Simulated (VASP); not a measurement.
# HfO2 (Fm-3m) in VASP: further runs

The runs below take HfO2 through single point, relaxation of cell and atoms, with LDA.

Program: VASP 6.6.1. These are calculated values, not measurements. Logs are shortened: lines on timing, memory, paths and dates and some standing lists are left out, and cuts for length are marked.

## (1) The cell of the first run

It takes space group Fm-3m (No. 225, cubic). Conventional cell: a = 4.856 Å, b = 4.856 Å, c = 4.856 Å, α = 90.00°, β = 90.00°, γ = 90.00°. Within 2.8 Å of Hf (site symmetry m-3m) lie 8 O at 2.10 Å. O (site symmetry -43m) has 4 Hf at 2.10 Å and 6 O at 2.43 Å within 2.8 Å.

## (2) Single point, LDA

The input, INCAR:

```
ALGO = Normal
EDIFF = 1E-6
ENCUT = 600
GGA_COMPAT = False
ISIF = 2
ISMEAR = 0
LASPH = True
LCHARG = False
LREAL = False
LWAVE = False
NBANDS = 18
NELM = 120
PREC = Accurate
SIGMA = 0.01
```

The input, KPOINTS:

```
k-points
0
Gamma
  8 8 8
```

The input, POSCAR:

```
HfO2
1.0
    0.0000000000      2.4280049177      2.4280049177
    2.4280049177      0.0000000000      2.4280049177
    2.4280049177      2.4280049177      0.0000000000
Hf O
1 2
Direct
    0.0000000000      0.0000000000      0.0000000000
    0.2500000000      0.2500000000      0.2500000000
    0.7500000000      0.7500000000      0.7500000000
```

Potentials or basis: VASP PAW LDA potentials, release 64 (Hf_pv, O).

Command:

```bash
> cat potpaw_LDA.64/Hf_pv/POTCAR potpaw_LDA.64/O/POTCAR > POTCAR
> mpirun -np 1 vasp_std > vasp.out
```

OUTCAR:

```text
EDIFF = 1E-6
   ENCUT = 600
   ISIF = 2
   ISMEAR = 0
   LASPH = True
   LREAL = False
   NELM = 120
   PREC = Accurate

 ion  position               nearest neighbor table
   1  0.000  0.000  0.000-   3 2.10   3 2.10   3 2.10   2 2.10   3 2.10   2 2.10   2 2.10   2 2.10

   2  0.250  0.250  0.250-   1 2.10   1 2.10   1 2.10   1 2.10
   3  0.750  0.750  0.750-   1 2.10   1 2.10   1 2.10   1 2.10

  LATTYP: Found a face centered cubic cell.
 ALAT       =     4.8560098354

  Lattice vectors:

 A1 = (   0.0000000000,   2.4280049177,   2.4280049177)
 A2 = (   2.4280049177,   0.0000000000,   2.4280049177)
 A3 = (   2.4280049177,   2.4280049177,   0.0000000000)

Analysis of symmetry for initial positions (statically):
=====================================================================
 Subroutine PRICEL returns:
 Original cell was already a primitive cell.

 Routine SETGRP: Setting up the symmetry group for a
 face centered cubic supercell.

 Subroutine GETGRP returns: Found 48 space group operations
 (whereof 48 operations were pure point group operations)
 out of a pool of 48 trial point group operations.

The static configuration has the point symmetry O_h .

Analysis of symmetry for dynamics (positions and initial velocities):
=====================================================================
 Subroutine PRICEL returns:
 Original cell was already a primitive cell.

 Routine SETGRP: Setting up the symmetry group for a
 face centered cubic supercell.

 Subroutine GETGRP returns: Found 48 space group operations
 (whereof 48 operations were pure point group operations)
 out of a pool of 48 trial point group operations.

The dynamic configuration has the point symmetry O_h .

 Subroutine INISYM returns: Found 48 space group operations
 (whereof 48 operations are pure point group operations),
 and found     1 'primitive' translations

----------------------------------------------------------------------------------------

                                     Primitive cell

  volume of cell :      28.6272

  direct lattice vectors                    reciprocal lattice vectors
     0.000000000  2.428004918  2.428004918    -0.205930390  0.205930390  0.205930390
     2.428004918  0.000000000  2.428004918     0.205930390 -0.205930390  0.205930390
     2.428004918  2.428004918  0.000000000     0.205930390  0.205930390 -0.205930390

  length of vectors
     3.433717484  3.433717484  3.433717484     0.356681899  0.356681899  0.356681899

  position of ions in fractional coordinates (direct lattice)
     0.000000000  0.000000000  0.000000000
     0.250000000  0.250000000  0.250000000
     0.750000000  0.750000000  0.750000000

  ion indices of the primitive-cell ions
   primitive index   ion index
                 1           1
                 2           2
                 3           3

----------------------------------------------------------------------------------------

 KPOINTS: k-points

Automatic generation of k-mesh.
 Grid dimensions read from file:
 generate k-points for:    8    8    8

 Generating k-lattice:

  Cartesian coordinates                     Fractional coordinates (reciprocal lattice)
    -0.025741299  0.025741299  0.025741299     0.125000000  0.000000000  0.000000000
     0.025741299 -0.025741299  0.025741299     0.000000000  0.125000000  0.000000000
     0.025741299  0.025741299 -0.025741299     0.000000000  0.000000000  0.125000000

  Length of vectors
     0.044585237  0.044585237  0.044585237

  Shift w.r.t. Gamma in fractional coordinates (k-lattice)
     0.000000000  0.000000000  0.000000000

 Subroutine IBZKPT returns following result:
 ===========================================

 Found     29 irreducible k-points:

 Following reciprocal coordinates:
            Coordinates               Weight
  0.000000  0.000000  0.000000      1.000000
  0.125000  0.000000  0.000000      8.000000
  0.250000  0.000000  0.000000      8.000000
  0.375000  0.000000  0.000000      8.000000
  0.500000  0.000000  0.000000      4.000000
  0.125000  0.125000  0.000000      6.000000
[... 16 lines left out ...]
  0.500000  0.250000  0.125000     48.000000
 -0.375000  0.250000  0.125000     24.000000
 [... further k-points ...]
   k-points           NKPTS =     29   k-points in BZ     NKDIM =     29   number of bands    NBANDS=     18
   number of dos      NEDOS =    301   number of ions     NIONS =      3
   total plane-waves  NPLWV =  21952
   dimension x,y,z NGX =    28 NGY =   28 NGZ =   28
   dimension x,y,z NGXF=    56 NGYF=   56 NGZF=   56
   ions per type =               1   2
   NGX,Y,Z   is equivalent  to a cutoff of  13.56, 13.56, 13.56 a.u.
   NGXF,Y,Z  is equivalent  to a cutoff of  27.11, 27.11, 27.11 a.u.
 SYSTEM =  unknown system
   PREC   = accura    normal or accurate (medium, high low for compatibility)
   ISTART =      0    job   : 0-new  1-cont  2-samecut
   ICHARG =      2    charge: 1-file 2-atom 10-const
   ISPIN  =      1    spin polarized calculation?
   LNONCOLLINEAR =      F non collinear calculations
   LSORBIT =      F    spin-orbit coupling
   LASPH  =      T    aspherical Exc in radial PAW
   ENCUT  =  600.0 eV  44.10 Ry    6.64 a.u.   6.86  6.86  6.86*2*pi/ulx,y,z
   NELM   =    120;   NELMIN=  2; NELMDL= -5     # of ELM steps
   EDIFF  = 0.1E-05   stopping-criterion for ELM
   LREAL  =      F    real-space projection
   EDIFFG = 0.1E-04   stopping-criterion for IOM
   NSW    =      0    number of steps for IOM
   IBRION =     -1    ionic relax: 0-MD 1-quasi-New 2-CG
   NFREE  =      0    steps in history (QN), initial steepest desc. (CG)
   ISIF   =      2    stress and relaxation
   ISYM   =      2    0-nonsym 1-usesym 2-fastsym
   POTIM  = 0.5000    time-step for ionic-motion
   TEBEG  =    0.0;   TEEND  =   0.0 temperature during run
   PSTRESS=    0.0 pullay stress
   NELECT =      22.0000    total number of electrons
   NUPDOWN=      -1.0000    fix difference up-down
   EMIN   =  10.00;   EMAX   =-10.00  energy-range for DOS
   EFERMI =   0.00;   METHOD = LEGACY
   ISMEAR =     0;   SIGMA  =   0.01  broadening in eV -4-tet -1-fermi 0-gaus
   EFERMI_NEDOS =   21; number of points for ismear=-14 and -15
   IALGO  =     38    algorithm
   IMIX   =      4    mixing-type and parameters
     AMIX     =   0.40;   BMIX     =  1.00
     AMIX_MAG =   1.60;   BMIX_MAG =  1.00
  volume/ion in A,a.u.               =       9.54        64.40
  Fermi-wavevector in a.u.,A,eV,Ry     =   1.499533  2.833707 30.594069  2.248601
  Thomas-Fermi vector in A             =   2.611151
   LORBIT       =      0    0 simple, 1 ext, 2 COOP (PROOUT), +10 PAW based schemes
   GGA     = CA    functional components
   LHFCALC =     F    Hartree Fock is set to
   AEXX    =    0.0000 exact exchange contribution
   IVDW    =     0    specifies the selected vdW correction
   LEPSILON=     F    determine dielectric tensor
   LRPA    =     F    only Hartree local field effects (RPA)
 non-spin polarized calculation
 Gauss-broadening in eV      SIGMA  =   0.01
  energy-cutoff  :      600.00
  volume of cell :       28.63
 maximum number of plane-waves:       982
   NGX = 13   NGY = 13   NGZ = 13

 number of electron      22.0000002 magnetization

 Free energy of the ion-electron system (eV)
  ---------------------------------------------------
  ext. energy  EPLUGINS =         0.00000000
  ---------------------------------------------------
  free energy    TOTEN  =       -32.89920170 eV

  energy without entropy =      -32.89920170  energy(sigma->0) =      -32.89920170

 E-fermi :   5.2907     XC(G=0): -13.0019

 val. band max:        5.2484726482   @ k =   0.5000   0.5000   0.0000
 cond. band min:       9.1833554259   @ k =   0.5000   0.5000   0.0000
 fundamental gap:      3.9348827778
 Fermi energy:         5.2906652980

 k-point     1 :       0.0000    0.0000    0.0000
  band No.  band energies     occupation
      1     -23.6919      2.00000
      2     -23.6919      2.00000
      3     -23.6919      2.00000
      4     -14.0795      2.00000
      5     -10.2214      2.00000
      6      -1.0149      2.00000
[... 10 lines left out ...]
     17      17.3357      0.00000
     18      18.6131      0.00000

 k-point     2 :       0.1250    0.0000    0.0000
  band No.  band energies     occupation
      1     -23.8236      2.00000
      2     -23.7053      2.00000
      3     -23.7053      2.00000
      4     -13.7798      2.00000
      5     -10.4687      2.00000
      6      -0.8356      2.00000
[... 10 lines left out ...]
     17      16.9672      0.00000
     18      18.6094      0.00000

 k-point     3 :       0.2500    0.0000    0.0000
  band No.  band energies     occupation
      1     -24.1192      2.00000
      2     -23.7374      2.00000
      3     -23.7374      2.00000
      4     -13.1135      2.00000
      5     -10.8993      2.00000
      6      -0.4024      2.00000
[... 10 lines left out ...]
     17      16.3532      0.00000
     18      18.5899      0.00000

 k-point     4 :       0.3750    0.0000    0.0000
  band No.  band energies     occupation
      1     -24.3886      2.00000
      2     -23.7692      2.00000
      3     -23.7692      2.00000
      4     -12.6757      2.00000
      5     -10.9668      2.00000
      6       0.0021      2.00000
[... 375 lines left out ...]
      4     -12.4976      2.00000
      5     -11.2620      2.00000
      6      -0.3189      2.00000
[... 10 lines left out ...]
     17      16.3387      0.00000
     18      18.5999      0.00000

 k-point    23 :       0.5000    0.2500    0.1250
  band No.  band energies     occupation
      1     -24.3365      2.00000
      2     -23.9768      2.00000
      3     -23.8158      2.00000
      4     -12.0678      2.00000
      5     -11.3184      2.00000
      6      -0.3236      2.00000
[... 10 lines left out ...]
     17      16.9759      0.00000
     18      18.5949      0.00000

 k-point    24 :      -0.3750    0.2500    0.1250
  band No.  band energies     occupation
      1     -24.3862      2.00000
      2     -24.0187      2.00000
      3     -23.8339      2.00000
      4     -12.0491      2.00000
      5     -11.1517      2.00000
      6      -0.3178      2.00000
[... 10 lines left out ...]
     17      16.8947      0.00000
     18      18.5937      0.00000

 [... further k-points ...]

------------------------ aborting loop because EDIFF is reached ----------------------------------------

  FORCE on cell =-STRESS in cart. coord.  units (eV):
  Direction    XX          YY          ZZ          XY          YZ          ZX
  --------------------------------------------------------------------------------------
  -------------------------------------------------------------------------------------
  Total        4.6242382      4.6242382      4.6242382      0.0000000      0.0000000     -0.0000000
  in kB      258.8046644    258.8046644    258.8046644      0.0000000      0.0000000     -0.0000000
  external PRESSURE =     258.8046644 kB  Pullay stress =       0.0000000 kB

 VOLUME and BASIS-vectors are now :
 -----------------------------------------------------------------------------
  energy-cutoff  :      600.00
  volume of cell :       28.63
      direct lattice vectors                 reciprocal lattice vectors
     0.000000000  2.428004918  2.428004918    -0.205930390  0.205930390  0.205930390
     2.428004918  0.000000000  2.428004918     0.205930390 -0.205930390  0.205930390
     2.428004918  2.428004918  0.000000000     0.205930390  0.205930390 -0.205930390

 POSITION                                       TOTAL-FORCE (eV/Angst)
 -----------------------------------------------------------------------------------
      0.00000      0.00000      0.00000        -0.000000     -0.000000     -0.000000
      1.21400      1.21400      1.21400        -0.000000     -0.000000     -0.000000
      3.64201      3.64201      3.64201         0.000000      0.000000      0.000000
 -----------------------------------------------------------------------------------
    total drift:                                0.000000      0.000000      0.000000

  FREE ENERGIE OF THE ION-ELECTRON SYSTEM (eV)
  ---------------------------------------------------
  free  energy   TOTEN  =       -32.8992017032 eV

  energy  without entropy=      -32.8992017032  energy(sigma->0) =      -32.89920170
```

Run time: 29 s. Hardware: 1 thread of Intel Xeon 8259CL, shared host; peak memory 0.15 GiB.

What came out:

```yaml
Free_energy: -32.8992 eV
Pressure: 25.9 GPa
Band_gap_on_the_k_mesh: 3.93 eV
```

Levels at points of the mesh, in eV from the valence-band top:
| k point | band 7 | band 8 | band 9 | band 10 | band 11 | band 12 | band 13 | band 14 | band 15 | band 16 |
| --- | --- | --- | --- | --- | --- | --- | --- | --- | --- | --- |
| (0.00, 0.00, 0.00) | -6.26 | -6.26 | -0.68 | -0.68 | -0.68 | 3.96 | 3.96 | 6.73 | 12.09 | 12.09 |
| (0.50, 0.00, 0.00) | -5.10 | -3.25 | -3.04 | -1.97 | -1.97 | 4.89 | 4.89 | 8.24 | 9.21 | 10.77 |
| (0.50, 0.50, 0.00) | -3.75 | -3.75 | -1.79 | -1.79 | 0.00 | 3.93 | 6.02 | 7.86 | 9.27 | 9.27 |

Caveat: the cell stands under pressure; spin-orbit coupling is left out, which moves the levels of the heavy elements.

## (3) Relaxation of cell and atoms, LDA, target pressure 30 GPa, at which the enthalpy is minimised

This run uses another cell than the first one, of 10.42 Å³/atom.

The input, INCAR:

```
SYSTEM = HfO2
PREC = Accurate
ENCUT = 600
EDIFF = 1E-7
ISMEAR = 0
SIGMA = 0.01
LREAL = .False.
LASPH = .True.
NELM = 120
ALGO = Normal
ISIF = 3
LWAVE = .False.
LCHARG = .False.
GGA = CA
IBRION = 2
NSW = 80
EDIFFG = -0.001
PSTRESS = 300.0
GGA_COMPAT = .False.
NELMIN = 4
```

The input, KPOINTS:

```
regular mesh
0
Gamma
  8 8 8
  0 0 0
```

The input, POSCAR:

```
HfO2
1.0
    0.0000000000      2.5004917822      2.5004917822
    2.5004917822      0.0000000000      2.5004917822
    2.5004917822      2.5004917822      0.0000000000
Hf O
1 2
Direct
    0.0000000000      0.0000000000      0.0000000000
    0.2500000000      0.2500000000      0.2500000000
    0.7500000000      0.7500000000      0.7500000000
```

Potentials or basis: VASP PAW LDA potentials, release 64 (Hf_pv, O).

Command:

```bash
> cat potpaw_LDA.64/Hf_pv/POTCAR potpaw_LDA.64/O/POTCAR > POTCAR
> mpirun -np 1 vasp_std > vasp.out
```

It took 1.7 min on 1 thread of Intel Xeon 8259CL, shared host; peak memory 0.16 GiB.

The run converged. Its results:

```
Free energy                                                : -32.8570 eV
Relaxed volume                                             : 9.44 Å³/atom
Relaxed cell                                               : a = 3.422 Å, b = 3.422 Å, c = 3.422 Å, α = 60.00°, β = 60.00°, γ = 60.00°
Space group after relaxing (to 0.1 Å)                      : Fm-3m (No. 225)
Energy change on relaxing (the run minimises the enthalpy) : +72.4 meV/atom
Ionic steps                                                : 5
Pressure after relaxing                                    : 30.0 GPa
Band gap on the k mesh                                     : 3.96 eV
```

Step by step:
```tsv
step	energy change (eV)	largest force (eV/Å)	pressure (GPa)	volume (Å³)
1	0.0000	0.0000	-3.51	31.27
2	3.6643	0.0000	183.46	22.41
3	0.1742	0.0000	26.52	28.57
4	0.2068	0.0000	29.19	28.39
5	0.2171	0.0000	30.00	28.33
```

Final structure:
```yaml
crystal:
  lattice:
    - [0.00000, 2.41958, 2.41958]
    - [2.41958, 0.00000, 2.41958]
    - [2.41958, 2.41958, 0.00000]
  atoms:
    - { symbol: Hf, position: [0.00000, 0.00000, 0.00000] }
    - { symbol: O, position: [0.25000, 0.25000, 0.25000] }
    - { symbol: O, position: [0.75000, 0.75000, 0.75000] }
```

Levels at points of the mesh, in eV from the valence-band top:
```
           k point  band 8  band 9  band 10  band 11  band 12  band 13  band 14  band 15
(0.00, 0.00, 0.00)   -6.34   -0.68    -0.68    -0.68     3.98     3.98     6.82    13.43
(0.50, 0.00, 0.00)   -3.26   -3.06    -1.98    -1.98     4.92     4.92     8.35     9.24
(0.50, 0.50, 0.00)   -3.77   -1.81    -1.81     0.00     3.96     6.08     7.98     9.37
```

Caveat: the cell is relaxed towards a set pressure, so the run minimises the enthalpy, not the energy; spin-orbit coupling is left out, which moves the levels of the heavy elements.
